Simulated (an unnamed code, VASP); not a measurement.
**One calculation of Sr3Zn2H, two programs**

Contents of INCAR:

```
PREC = Accurate
ENCUT = 600
EDIFF = 1E-7
ISMEAR = 0
SIGMA = 0.1
LREAL = False
LASPH = True
NELM = 100
ALGO = Normal
ISIF = 3
LWAVE = False
LCHARG = False
GGA = PE
IBRION = 2
NSW = 90
EDIFFG = -0.04
```

The input KPOINTS:

```
regular mesh
0
Gamma
  6 6 4
```

File POSCAR:

```
Sr3Zn2H
1.0
    5.0346583500      0.0000000000      0.0000000000
   -2.5173291700      4.3601420300      0.0000000000
    0.0000000000      0.0000000000      5.5702993700
Sr Zn H
3 2 1
Direct
    0.3333333300      0.6666666700      0.5000000000
    0.6666666700      0.3333333300      0.5000000000
    0.0000000000      0.0000000000      0.0000000000
    0.3333333300      0.6666666700      0.0000000000
    0.6666666700      0.3333333300      0.0000000000
    0.0000000000      0.0000000000      0.5000000000
```

Input for the unnamed code:

```yaml
crystal:
  lattice:
    - [5.03465835, 0.0, 0.0]
    - [-2.51732917, 4.36014203, 0.0]
    - [0.0, 0.0, 5.57029937]
  atoms:
    - { symbol: Sr, position: [0.33333333, 0.66666667, 0.5] }
    - { symbol: Sr, position: [0.66666667, 0.33333333, 0.5] }
    - { symbol: Sr, position: [0.0, 0.0, 0.0] }
    - { symbol: Zn, position: [0.33333333, 0.66666667, 0.0] }
    - { symbol: Zn, position: [0.66666667, 0.33333333, 0.0] }
    - { symbol: H, position: [0.0, 0.0, 0.5] }
basis:
  ecutwfc: 420
kpoints:
  mp_grid: { grid: [6, 6, 4] }
hamiltonian:
  xc: pbe
scf:
  occupations: { method: gaussian, width: 0.1 }
  lower_state_search: "off"
output:
  forces: true
  stress: true
  eigenvalues: true
relax:
  adjacent_minimum: "off"
  f_tol: 0.04
  max_steps: 70
  cell: { stress_tol: 0.4 }
```

Alike in both runs: task relaxation of cell and atoms; functional PBE; k mesh 6 × 6 × 4; occupations gaussian, width 0.1 eV; no spin polarisation.

|  | VASP | unnamed code |
| --- | --- | --- |
| version | VASP 6.6.1 | unnamed code |
| potentials or method | VASP PAW PBE potentials, release 64 (Sr_sv, Zn, H), cutoff 600 eV | scalar-relativistic, plane waves, PAW |
| valence electrons in the cell | 55 | 55 |

The unnamed code gave:

```
gap on the k mesh at the Fermi level, each at its own relaxed structure (eV) : none
relaxed volume (Å³/atom)                                                     : 29.09
relaxed cell length with the largest relative difference (Å)                 : 6.186
```

Q: What did VASP give for the same quantities?

A: gap on the k mesh at the Fermi level, each at its own relaxed structure (eV): none; relaxed volume (Å³/atom): 29.05; relaxed cell length with the largest relative difference (Å): 6.177.

A gap of «none» marks a metal or a gap that the smearing closes.

Noted on VASP's run: the volume moved by over 15 %.

Time and hardware:

- unnamed code: 51 s of wall time on 1 thread of an Arm Neoverse V2, started by `dft run input.yaml --threads 1 --pin off --max-ram 2560MiB --backend cpu --events-out ev --progress --plain --runs-dir out`.

Each run was timed once on a host shared with other jobs, which can slow it. The unnamed code's time covers its whole relaxation, of 8 steps. The unnamed code was a development build. These times show the scale of the cost.
